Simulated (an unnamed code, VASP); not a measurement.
# Two plane-wave programs on SiC

```
Si C
1.0
     0.00000    6.15385    0.00000
    -5.32939   -3.07693    0.00000
     0.00000    0.00000   20.88000
Si C
4 4
Direct
  0.16667 0.33333 0.64587
  0.16498 0.83187 0.64586
  0.66561 0.33291 0.64679
  0.66521 0.83356 0.64587
  0.33228 0.16518 0.64714
  0.33229 0.66626 0.64678
  0.83336 0.16733 0.64716
  0.83120 0.66624 0.64714
```

Alike in both runs: task single point; functional LDA; k mesh 6 × 6 × 1; occupations gaussian, width 0.04 eV; no spin polarisation.

```csv
,VASP,unnamed code
version,VASP 6.6.1,unnamed code
potentials or method,"VASP PAW LDA potentials, release 64 (Si, C)","scalar-relativistic, plane waves, PAW"
plane-wave cutoff (eV),520,420
valence electrons in the cell,32,32
```

```tsv
	VASP	unnamed code	unnamed code less VASP
gap on the k mesh at the Fermi level (eV)	2.49	2.50	+0.012
least direct gap on the mesh (eV)	2.55	2.56	+0.013
rms of the force components (eV/Å)	0.089	0.089	-0.0001
```

The unnamed code warns that its potentials were made for another functional, while VASP's fit it. LDA's correlation is that of Perdew and Zunger in VASP and of Perdew and Wang (1992) in the unnamed code. Atom by atom the forces differ by 0.000 eV/Å (rms over components). The unnamed code's warnings: near symmetry operation missed by atoms, xc potential rough in thin density.

Run times:

- unnamed code: 11 s of wall time on 4 threads of an Intel Xeon Platinum 8175M (Skylake/Cascade Lake), started by `dft run input.yaml --threads 4 --pin off --max-ram 10240MiB --backend cpu --events-out ev --progress --plain --runs-dir out`.

Each time is that of a single run on a host shared with other jobs, which can slow it. A run may also have computed things that aren't shown. The unnamed code was a development build.
